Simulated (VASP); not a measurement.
**Zr5N2: relaxation of cell and atoms with PBE**

Crystal: Zr5N2.

```
CELL_PARAMETERS angstrom
3.18000 0.00000 0.00000
-1.59000 2.75396 0.00000
0.00000 0.00000 12.50000
ATOMIC_POSITIONS crystal
Zr 0.00000 0.00000 0.00000
Zr 0.66667 0.33333 0.80000
Zr 0.33333 0.66667 0.20000
Zr 0.33333 0.66667 0.60000
Zr 0.66667 0.33333 0.40000
N 0.33333 0.66667 0.90000
N 0.66667 0.33333 0.10000
```

```json
{"Program": "VASP 6.6.1", "Task": "relaxation of cell and atoms", "Functional": "PBE", "Potentials or basis": "VASP PAW PBE potentials, release 64 (Zr_sv, N)", "Cutoff": "600 eV", "k mesh": "6 × 6 × 2", "Occupations": "gaussian, width 0.2 eV", "Spin": "no spin polarisation", "Dipole correction": "no", "Further INCAR settings": "ALGO = Normal; EDIFF = 1e-06; IBRION = 2; EDIFFG = -0.08; NSW = 36; ISIF = 3"}
```

* Relaxed volume: 17.09 Å³/atom
* Relaxed cell: a = 3.228 Å, b = 3.228 Å, c = 13.256 Å, α = 90.00°, β = 90.00°, γ = 120.00°
* Space group after relaxing (to 0.1 Å): P-3m1 (No. 164)
* Energy gained by relaxing: 88.4 meV/atom
* Ionic steps: 7
* Pressure after relaxing: 0.1 GPa
* Largest force after relaxing: 0.055 eV/Å
* Band gap on the k mesh: zero (bands 35 and 36 overlap by 0.34 eV)

Forces in eV/Å, atoms in the order of the input:
```
Zr   0.000  0.000  0.000
Zr   0.000  0.000  0.034
Zr   0.000  0.000 -0.034
Zr   0.000  0.000 -0.005
Zr   0.000  0.000  0.005
N    0.000  0.000  0.055
N    0.000  0.000 -0.055
```

The path:
```tsv
step	energy change (eV)	largest force (eV/Å)	pressure (GPa)	volume (Å³)
1	0.0000	0.8154	17.04	109.47
2	0.5087	1.0440	-16.90	137.92
3	-0.5757	0.3260	-1.11	120.53
4	-0.5765	0.3341	-0.61	120.15
5	-0.6149	0.1031	-0.18	119.80
6	-0.6175	0.1092	-0.02	119.67
7	-0.6186	0.0549	0.11	119.62
```

Final structure:
```cif
data_structure
_symmetry_space_group_name_H-M 'P 1'
_symmetry_Int_Tables_number 1
_cell_length_a 3.2280
_cell_length_b 3.2280
_cell_length_c 13.2562
_cell_angle_alpha 90.000
_cell_angle_beta 90.000
_cell_angle_gamma 120.000
_cell_volume 119.62
loop_
_atom_site_label
_atom_site_type_symbol
_atom_site_fract_x
_atom_site_fract_y
_atom_site_fract_z
_atom_site_occupancy
Zr1 Zr 0.00000 0.00000 0.00000 1
Zr2 Zr 0.66667 0.33333 0.79933 1
Zr3 Zr 0.33333 0.66667 0.20067 1
Zr4 Zr 0.33333 0.66667 0.59730 1
Zr5 Zr 0.66667 0.33333 0.40270 1
N1 N 0.33333 0.66667 0.90063 1
N2 N 0.66667 0.33333 0.09937 1
```

Levels at points of the mesh, in eV from the Fermi level:
| k point | band 31 | band 32 | band 33 | band 34 | band 35 | band 36 | band 37 | band 38 | band 39 | band 40 |
| --- | --- | --- | --- | --- | --- | --- | --- | --- | --- | --- |
| (0.00, 0.00, 0.00) | -1.42 | -0.94 | 0.06 | 0.26 | 0.26 | 0.68 | 0.72 | 0.89 | 0.89 | 1.15 |
| (0.50, 0.00, 0.00) | -2.54 | -1.80 | -1.17 | -0.64 | -0.41 | 0.92 | 0.97 | 1.17 | 1.19 | 1.95 |
| (0.00, 0.00, 0.50) | -1.65 | -0.53 | -0.02 | 0.26 | 0.26 | 0.38 | 0.90 | 0.90 | 0.96 | 1.18 |
| (0.50, 0.00, 0.50) | -2.52 | -1.80 | -1.05 | -1.01 | 0.02 | 0.55 | 1.06 | 1.12 | 1.15 | 2.15 |

Wall time 5.3 min on 1 thread of Intel(R) Xeon(R) 6975P-C (Granite Rapids), on a shared host, peak memory 0.3 GiB.

Caveat: the k points lie up to 0.37 Å⁻¹ apart in the final cell; the relaxation stopped at a loose force limit of 0.08 eV/Å, so its end isn't a converged minimum.
